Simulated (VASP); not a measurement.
# PC5 (F-43m) in VASP: notebook, part 2 of 3

VASP 6.6.1. The steps go on from the part before.

## 3. Relaxation of cell and atoms, PBE

Input file INCAR:

```
SYSTEM = PC5
PREC     = Accurate       ! precision mode
ENCUT    = 600            ! plane-wave cutoff, eV
EDIFF    = 1E-6           ! SCF threshold, eV
ISMEAR   = 0              ! smearing method
SIGMA    = 0.1            ! smearing width, eV
LREAL    = .FALSE.        ! projectors in reciprocal space
LASPH    = .TRUE.         ! aspherical terms in the spheres
NELM     = 80             ! most SCF steps
ALGO     = Normal         ! electronic algorithm
ISIF     = 3              ! what is computed and relaxed
LWAVE    = .FALSE.        ! write WAVECAR
LCHARG   = .FALSE.        ! write CHGCAR
GGA      = PE             ! functional
IBRION   = 2              ! ionic algorithm
NSW      = 100            ! ionic steps
EDIFFG   = -0.01          ! ionic threshold
```

Input file KPOINTS:

```
Automatic mesh
0
G
  10 10 10
  0 0 0
```

Input file POSCAR:

```
PC5
1.0
    0.0000000000      3.0297760365      3.0297760365
    3.0297760365      0.0000000000      3.0297760365
    3.0297760365      3.0297760365      0.0000000000
P C
1 5
Direct
    0.0000000000      0.0000000000      0.0000000000
    0.2500000000      0.2500000000      0.2500000000
    0.5915824043      0.5915824043      0.2252527870
    0.5915824043      0.2252527870      0.5915824043
    0.2252527870      0.5915824043      0.5915824043
    0.5915824043      0.5915824043      0.5915824043
```

Potentials or basis: VASP PAW PBE potentials, release 64 (P, C).

Run with:

```sh
$ cat potpaw_PBE.64/P/POTCAR potpaw_PBE.64/C/POTCAR > POTCAR
$ mpirun -np 1 vasp_std > vasp.out
```

OUTCAR:

```text
SYSTEM = PC5
   PREC = Accurate
   ENCUT = 600
   EDIFF = 1E-6
   ISMEAR = 0
   LREAL = .FALSE.
   LASPH = .TRUE.
   NELM = 80
   ISIF = 3
   GGA = PE
   IBRION = 2
   NSW = 100
   EDIFFG = -0.01

 ion  position               nearest neighbor table
   1  0.000  0.000  0.000-
   2  0.250  0.250  0.250-
   3  0.592  0.592  0.225-   4 1.57   5 1.57   6 1.57
   4  0.592  0.225  0.592-   3 1.57   5 1.57   6 1.57
   5  0.225  0.592  0.592-   3 1.57   4 1.57   6 1.57
   6  0.592  0.592  0.592-   3 1.57   4 1.57   5 1.57

  LATTYP: Found a face centered cubic cell.
 ALAT       =     6.0595520730

  Lattice vectors:

 A1 = (   0.0000000000,   3.0297760365,   3.0297760365)
 A2 = (   3.0297760365,   0.0000000000,   3.0297760365)
 A3 = (   3.0297760365,   3.0297760365,   0.0000000000)

Analysis of symmetry for initial positions (statically):
=====================================================================
 Subroutine PRICEL returns:
 Original cell was already a primitive cell.

 Routine SETGRP: Setting up the symmetry group for a
 face centered cubic supercell.

 Subroutine GETGRP returns: Found 24 space group operations
 (whereof 24 operations were pure point group operations)
 out of a pool of 48 trial point group operations.

The static configuration has the point symmetry T_d .

Analysis of symmetry for dynamics (positions and initial velocities):
=====================================================================
 Subroutine PRICEL returns:
 Original cell was already a primitive cell.

 Routine SETGRP: Setting up the symmetry group for a
 face centered cubic supercell.

 Subroutine GETGRP returns: Found 24 space group operations
 (whereof 24 operations were pure point group operations)
 out of a pool of 48 trial point group operations.

The dynamic configuration has the point symmetry T_d .

 Subroutine INISYM returns: Found 24 space group operations
 (whereof 24 operations are pure point group operations),
 and found     1 'primitive' translations

----------------------------------------------------------------------------------------

                                     Primitive cell

  volume of cell :      55.6239

  direct lattice vectors                    reciprocal lattice vectors
     0.000000000  3.029776036  3.029776036    -0.165028700  0.165028700  0.165028700
     3.029776036  0.000000000  3.029776036     0.165028700 -0.165028700  0.165028700
     3.029776036  3.029776036  0.000000000     0.165028700  0.165028700 -0.165028700

  length of vectors
     4.284750362  4.284750362  4.284750362     0.285838093  0.285838093  0.285838093

  position of ions in fractional coordinates (direct lattice)
     0.000000000  0.000000000  0.000000000
     0.250000000  0.250000000  0.250000000
     0.591582404  0.591582404  0.225252787
     0.591582404  0.225252787  0.591582404
     0.225252787  0.591582404  0.591582404
     0.591582404  0.591582404  0.591582404

  ion indices of the primitive-cell ions
   primitive index   ion index
                 1           1
                 2           2
                 3           3
                 4           4
                 5           5
                 6           6

[... 52 lines left out ...]
 [... further k-points ...]
   k-points           NKPTS =     47   k-points in BZ     NKDIM =     47   number of bands    NBANDS=     16
   number of dos      NEDOS =    301   number of ions     NIONS =      6
   total plane-waves  NPLWV =  46656
   dimension x,y,z NGX =    36 NGY =   36 NGZ =   36
   dimension x,y,z NGXF=    72 NGYF=   72 NGZF=   72
   ions per type =               1   5
   NGX,Y,Z   is equivalent  to a cutoff of  13.97, 13.97, 13.97 a.u.
   NGXF,Y,Z  is equivalent  to a cutoff of  27.94, 27.94, 27.94 a.u.
 SYSTEM =  PC5
   PREC   = accura    normal or accurate (medium, high low for compatibility)
   ISTART =      0    job   : 0-new  1-cont  2-samecut
   ICHARG =      2    charge: 1-file 2-atom 10-const
   ISPIN  =      1    spin polarized calculation?
   LNONCOLLINEAR =      F non collinear calculations
   LSORBIT =      F    spin-orbit coupling
   LASPH  =      T    aspherical Exc in radial PAW
   ENCUT  =  600.0 eV  44.10 Ry    6.64 a.u.   8.56  8.56  8.56*2*pi/ulx,y,z
   NELM   =     80;   NELMIN=  2; NELMDL= -5     # of ELM steps
   EDIFF  = 0.1E-05   stopping-criterion for ELM
   LREAL  =      F    real-space projection
   EDIFFG = -.1E-01   stopping-criterion for IOM
   NSW    =    100    number of steps for IOM
   IBRION =      2    ionic relax: 0-MD 1-quasi-New 2-CG
   NFREE  =      1    steps in history (QN), initial steepest desc. (CG)
   ISIF   =      3    stress and relaxation
   ISYM   =      2    0-nonsym 1-usesym 2-fastsym
   POTIM  = 0.5000    time-step for ionic-motion
   TEBEG  =    0.0;   TEEND  =   0.0 temperature during run
   PSTRESS=    0.0 pullay stress
   NELECT =      25.0000    total number of electrons
   NUPDOWN=      -1.0000    fix difference up-down
   EMIN   =  10.00;   EMAX   =-10.00  energy-range for DOS
   EFERMI =   0.00;   METHOD = LEGACY
   ISMEAR =     0;   SIGMA  =   0.10  broadening in eV -4-tet -1-fermi 0-gaus
   EFERMI_NEDOS =   21; number of points for ismear=-14 and -15
   IALGO  =     38    algorithm
   IMIX   =      4    mixing-type and parameters
     AMIX     =   0.40;   BMIX     =  1.00
     AMIX_MAG =   1.60;   BMIX_MAG =  1.00
  volume/ion in A,a.u.               =       9.27        62.56
  Fermi-wavevector in a.u.,A,eV,Ry     =   1.254010  2.369735 21.395718  1.572541
  Thomas-Fermi vector in A             =   2.387835
   LORBIT       =      0    0 simple, 1 ext, 2 COOP (PROOUT), +10 PAW based schemes
   GGA     = PE    functional components
   LHFCALC =     F    Hartree Fock is set to
   AEXX    =    0.0000 exact exchange contribution
   IVDW    =     0    specifies the selected vdW correction
   LEPSILON=     F    determine dielectric tensor
   LRPA    =     F    only Hartree local field effects (RPA)
 conjugate gradient relaxation of ions
 non-spin polarized calculation
 Gauss-broadening in eV      SIGMA  =   0.10
  energy-cutoff  :      600.00
  volume of cell :       55.62
 maximum number of plane-waves:      1875
 NGX is ok and might be reduce to    36

--------------------------------------- Ionic step        1  -------------------------------------------

 number of electron      25.0000000 magnetization

 Free energy of the ion-electron system (eV)
  ---------------------------------------------------
  ext. energy  EPLUGINS =         0.00000000
  ---------------------------------------------------
  free energy    TOTEN  =       -30.99176612 eV

  energy without entropy =      -30.97417223  energy(sigma->0) =      -30.98296918

------------------------ aborting loop because EDIFF is reached ----------------------------------------

  FORCE on cell =-STRESS in cart. coord.  units (eV):
  Direction    XX          YY          ZZ          XY          YZ          ZX
  --------------------------------------------------------------------------------------
  -------------------------------------------------------------------------------------
  Total        0.1658048      0.1658048      0.1658048      0.0000000     -0.0000000      0.0000000
  in kB        4.7757989      4.7757989      4.7757989      0.0000000     -0.0000000      0.0000000
  external PRESSURE =       4.7757989 kB  Pullay stress =       0.0000000 kB
[... 67 lines left out ...]
--------------------------------------- Ionic step        3  -------------------------------------------

 number of electron      25.0000000 magnetization

 Free energy of the ion-electron system (eV)
  ---------------------------------------------------
  ext. energy  EPLUGINS =         0.00000000
  ---------------------------------------------------
  free energy    TOTEN  =       -30.99262949 eV

  energy without entropy =      -30.97539936  energy(sigma->0) =      -30.98401442

 E-fermi :   6.3715     XC(G=0): -11.6576

 val. band max:        6.3513515646   @ k =   0.5000   0.3000   0.1000
 cond. band min:       6.3740458652   @ k =  -0.4000   0.5000   0.1000
 fundamental gap:      0.0226943006
 Fermi energy:         6.3715216118

 k-point     1 :       0.0000    0.0000    0.0000
  band No.  band energies     occupation
      1     -14.1499      2.00000
      2      -6.0841      2.00000
      3      -2.5685      2.00000
      4      -2.5685      2.00000
      5      -2.5685      2.00000
      6      -0.5429      2.00000
[... 433 lines left out ...]
      3      -4.0948      2.00000
      4      -3.4868      2.00000
      5      -3.0836      2.00000
      6      -1.0856      2.00000
[... 8 lines left out ...]
     15       7.6467      0.00000
     16       8.2230      0.00000

 [... further k-points ...]

------------------------ aborting loop because EDIFF is reached ----------------------------------------

  FORCE on cell =-STRESS in cart. coord.  units (eV):
  Direction    XX          YY          ZZ          XY          YZ          ZX
  --------------------------------------------------------------------------------------
  -------------------------------------------------------------------------------------
  Total       -0.0422838     -0.0422838     -0.0422838      0.0000000     -0.0000000      0.0000000
  in kB       -1.2162028     -1.2162028     -1.2162028      0.0000000     -0.0000000      0.0000000
  external PRESSURE =      -1.2162028 kB  Pullay stress =       0.0000000 kB
[... 21 lines left out ...]
  FREE ENERGIE OF THE ION-ELECTRON SYSTEM (eV)
  ---------------------------------------------------
  free  energy   TOTEN  =       -30.9926294898 eV

  energy  without entropy=      -30.9753993582  energy(sigma->0) =      -30.98401442

 reached required accuracy - stopping structural energy minimisation
```

Wall time 3 min (1 thread of AMD EPYC 7R43 (Zen 3), shared host); peak memory 0.19 GiB.

Results:

- Free energy: -30.9926 eV
- Relaxed volume: 9.28 Å³/atom
- Relaxed cell: a = 4.287 Å, b = 4.287 Å, c = 4.287 Å, α = 60.00°, β = 60.00°, γ = 60.00°
- Space group after relaxing (to 0.1 Å): F-43m (No. 216)
- Energy gained by relaxing: 0.1 meV/atom
- Ionic steps: 3
- Pressure after relaxing: -0.1 GPa
- Largest force after relaxing: 0.006 eV/Å
- Band gap on the k mesh: zero (an odd number of electrons rules out a gap without spin polarisation)

Forces on the atoms (eV/Å):
```
P    0.000  0.000  0.000
C    0.000  0.000  0.000
C   -0.003 -0.003  0.003
C   -0.003  0.003 -0.003
C    0.003 -0.003 -0.003
C    0.003  0.003  0.003
```

Step by step:
```csv
step,energy change (eV),largest force (eV/Å),pressure (GPa),volume (Å³)
1,0.0000,0.1479,0.48,55.62
2,0.0019,0.2439,-1.17,55.85
3,-0.0009,0.0056,-0.12,55.70
```

Final structure:
```xyz
6
Lattice="0.0000 3.0312 3.0312 3.0312 0.0000 3.0312 3.0312 3.0312 0.0000" Properties=species:S:1:pos:R:3 pbc="T T T"
P     0.0000    0.0000    0.0000
C     1.5156    1.5156    1.5156
C     2.4745    2.4745    3.5879
C     2.4745    3.5879    2.4745
C     3.5879    2.4745    2.4745
C     3.5879    3.5879    3.5879
```

Caveat: an odd number of electrons without spin polarisation forces a metal; a magnetic or distorted state may lie lower.

## 4. Relaxation of cell and atoms, PBE

This run uses another cell than the first one, of 9.35 Å³/atom.

Input file INCAR:

```
PREC = Accurate ; ENCUT = 600
EDIFF = 1E-7 ; ISMEAR = 0
SIGMA = 0.1 ; LREAL = F
LASPH = T ; NELM = 120
ALGO = Normal ; ISIF = 3
LWAVE = F ; LCHARG = F
GGA = PE ; IBRION = 2
NSW = 90 ; EDIFFG = -0.04
GGA_COMPAT = F ; NELMIN = 4
```

Input file KPOINTS:

```
regular mesh
0
Gamma
  6 6 6
```

Input file POSCAR:

```
PC5
1.0
    0.0000000000      3.0388705610      3.0388705610
    3.0388705610      0.0000000000      3.0388705610
    3.0388705610      3.0388705610      0.0000000000
P C
1 5
Direct
    0.0000000000      0.0000000000      0.0000000000
    0.7500000000      0.7500000000      0.7500000000
    0.7737444781      0.4087518406      0.4087518406
    0.4087518406      0.4087518406      0.4087518406
    0.4087518406      0.7737444781      0.4087518406
    0.4087518406      0.4087518406      0.7737444781
```

Run with:

```sh
$ cat potpaw_PBE.64/P/POTCAR potpaw_PBE.64/C/POTCAR > POTCAR
$ mpirun -np 1 vasp_std > vasp.out
```

Wall time 1.9 min (1 thread of Intel Xeon 8481C, shared host); peak memory 0.2 GiB.

Results (log left out):

* Free energy: -30.9975 eV
* Relaxed volume: 9.28 Å³/atom
* Relaxed cell: a = 4.286 Å, b = 4.286 Å, c = 4.286 Å, α = 60.00°, β = 60.00°, γ = 60.00°
* Space group after relaxing (to 0.1 Å): F-43m (No. 216)
* Energy gained by relaxing: 0.6 meV/atom
* Ionic steps: 4
* Pressure after relaxing: -0.1 GPa
* Band gap on the k mesh: zero (an odd number of electrons rules out a gap without spin polarisation)

Forces in eV/Å, atoms in the order of the input:
```
P    0.000  0.000  0.000
C    0.000  0.000  0.000
C    0.002 -0.002 -0.002
C    0.002  0.002  0.002
C   -0.002  0.002 -0.002
C   -0.002 -0.002  0.002
```

Step by step:
```tsv
step	energy change (eV)	largest force (eV/Å)	pressure (GPa)	volume (Å³)
1	0.0000	0.2260	-0.25	56.13
2	0.0004	0.2673	-1.58	56.01
3	-0.0024	0.0158	-0.91	56.07
4	-0.0036	0.0030	-0.13	55.66
```

Final structure:
```
P C
1.0
     0.00000    3.03041    3.03041
     3.03041    0.00000    3.03041
     3.03041    3.03041    0.00000
P C
1 5
Cartesian
  0.0000 3.0304 3.0304
  4.5456 4.5456 4.5456
  2.4734 3.5875 3.5875
  2.4734 2.4734 2.4734
  3.5875 2.4734 3.5875
  3.5875 3.5875 2.4734
```

Levels at points of the mesh, in eV from the Fermi level:
```
           k point  band 9  band 10  band 11  band 12  band 13  band 14  band 15  band 16
(0.00, 0.00, 0.00)   -3.91    -3.26    -2.53    -2.53    -1.44    -1.44    -1.44     3.17
(0.50, 0.00, 0.00)   -4.58    -1.65    -0.82    -0.82     0.21     0.21     1.23     3.27
(0.50, 0.50, 0.00)   -1.44    -1.29    -1.29    -0.24    -0.24    -0.23     1.69     2.09
```

Caveat: an odd number of electrons without spin polarisation forces a metal; a magnetic or distorted state may lie lower.

(Part 2 of 3 ends here.)

The gap in the log of VASP goes by the Fermi energy; the results here count the filled bands.